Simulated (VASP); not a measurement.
# SiGe (Pmma) in VASP: settings compared, part 2 of 2

VASP 6.6.1. The steps go on from the part before.

## (3) Single point, PBE

Contents of INCAR:

```
  PREC = Accurate
  ENCUT = 500
  EDIFF = 1E-6
  ISMEAR = 0
  SIGMA = 0.01
  LREAL = F
  LASPH = T
  NELM = 120
  ALGO = Normal
  ISIF = 2
  LWAVE = F
  LCHARG = F
  GGA = PE
  NBANDS = 26
  GGA_COMPAT = F
```

Contents of KPOINTS:

```
Automatic mesh
0
Gamma
  6 6 4
```

Contents of POSCAR:

```
SiGe
1.0
    3.9252813494      0.0000000000      0.0000000000
    0.0000000000      3.9305886230      0.0000000000
    0.0000000000      0.0000000000      5.5368564565
Si Ge
2 2
Direct
    0.7500000000      0.0000000000      0.8799877307
    0.2500000000      0.0000000000      0.1200122693
    0.2500000000      0.5000000000      0.3693836834
    0.7500000000      0.5000000000      0.6306163166
```

Potentials or basis: VASP PAW PBE potentials, release 64 (Si, Ge_d).

Run with:

```console
> cat potpaw_PBE.64/Si/POTCAR potpaw_PBE.64/Ge_d/POTCAR > POTCAR
> mpirun -np 1 vasp_std > vasp.out
```

OUTCAR:

```text
PREC = Accurate
   ENCUT = 500
   EDIFF = 1E-6
   ISMEAR = 0
   LREAL = F
   LASPH = T
   NELM = 120
   ISIF = 2
   GGA = PE

 ion  position               nearest neighbor table
   1  0.750  0.000  0.880-   2 2.37   2 2.37   4 2.40   4 2.40
   2  0.250  0.000  0.120-   1 2.37   1 2.37   3 2.40   3 2.40
   3  0.250  0.500  0.369-   2 2.40   2 2.40   4 2.44   4 2.44
   4  0.750  0.500  0.631-   1 2.40   1 2.40   3 2.44   3 2.44

  LATTYP: Found a simple orthorhombic cell.
 ALAT       =     3.9252813494
 B/A-ratio  =     1.0013520747
 C/A-ratio  =     1.4105629543

  Lattice vectors:

 A1 = (   3.9252813494,   0.0000000000,   0.0000000000)
 A2 = (   0.0000000000,   3.9305886230,   0.0000000000)
 A3 = (   0.0000000000,   0.0000000000,   5.5368564565)

Analysis of symmetry for initial positions (statically):
=====================================================================
 Subroutine PRICEL returns:
 Original cell was already a primitive cell.

 Routine SETGRP: Setting up the symmetry group for a
 simple orthorhombic supercell.

[... 170 lines left out ...]

  energy without entropy =      -19.77623298  energy(sigma->0) =      -19.77623298

 E-fermi :   5.4528     XC(G=0):  -9.6812

 val. band max:        5.4081152901   @ k =   0.0000   0.0000   0.0000
 cond. band min:       5.7815113715   @ k =   0.0000   0.5000   0.5000
 fundamental gap:      0.3733960814
 Fermi energy:         5.4527755535

 k-point     1 :       0.0000    0.0000    0.0000
  band No.  band energies     occupation
      1     -19.1821      2.00000
      2     -19.0958      2.00000
      3     -19.0837      2.00000
      4     -19.0509      2.00000
      5     -19.0383      2.00000
      6     -18.9887      2.00000
[... 685 lines left out ...]
     25      11.1459      0.00000
     26      11.1459      0.00000

 [... further k-points ...]

------------------------ aborting loop because EDIFF is reached ----------------------------------------

  FORCE on cell =-STRESS in cart. coord.  units (eV):
  Direction    XX          YY          ZZ          XY          YZ          ZX
  --------------------------------------------------------------------------------------
  -------------------------------------------------------------------------------------
  Total        1.1080876      1.1284175      1.1012465      0.0000000      0.0000000      0.0000000
  in kB       20.7822718     21.1635603     20.6539664      0.0000000      0.0000000      0.0000000
  external PRESSURE =      20.8665995 kB  Pullay stress =       0.0000000 kB

 VOLUME and BASIS-vectors are now :
 -----------------------------------------------------------------------------
  energy-cutoff  :      500.00
  volume of cell :       85.43
      direct lattice vectors                 reciprocal lattice vectors
     3.925281349  0.000000000  0.000000000     0.254758809  0.000000000  0.000000000
     0.000000000  3.930588623  0.000000000     0.000000000  0.254414821  0.000000000
     0.000000000  0.000000000  5.536856456     0.000000000  0.000000000  0.180607897

 POSITION                                       TOTAL-FORCE (eV/Angst)
 -----------------------------------------------------------------------------------
      2.94396      0.00000      4.87237         0.000000      0.000000      0.082321
      0.98132      0.00000      0.66449         0.000000      0.000000     -0.082321
      0.98132      1.96529      2.04522        -0.000000     -0.000000     -0.075942
      2.94396      1.96529      3.49163         0.000000      0.000000      0.075942
 -----------------------------------------------------------------------------------
    total drift:                                0.000000     -0.000000      0.000000

  FREE ENERGIE OF THE ION-ELECTRON SYSTEM (eV)
  ---------------------------------------------------
  free  energy   TOTEN  =       -19.7762329832 eV

  energy  without entropy=      -19.7762329832  energy(sigma->0) =      -19.77623298
```

stdout:

```text
POSCAR found type information on POSCAR SiGe
 POSCAR found :  2 types and       4 ions
 scaLAPACK will be used
 LDA part: xc-table for (Slater+PW92), standard interpolation
 POSCAR, INCAR and KPOINTS ok, starting setup
 FFT: planning ... GRIDC
 FFT: planning ... GRID_SOFT
 FFT: planning ... GRID
 WAVECAR not read
 entering main loop
```

Run time: 83 s. Hardware: 1 thread of Intel Xeon 8481C, shared host; peak memory 0.23 GiB.

Results:

| Property | Result |
| --- | --- |
| Free energy | -19.7762 eV |
| Pressure | 2.1 GPa |
| Largest force | 0.082 eV/Å |
| Band gap on the k mesh | 0.37 eV (least direct gap 0.58 eV) |

Forces in eV/Å, atoms in the order of the input:
```
Si   0.000  0.000  0.082
Si   0.000  0.000 -0.082
Ge   0.000  0.000 -0.076
Ge   0.000  0.000  0.076
```

Caveat: semilocal functionals underestimate gaps, and a narrow one can read as zero. A k mesh can miss the band edges.
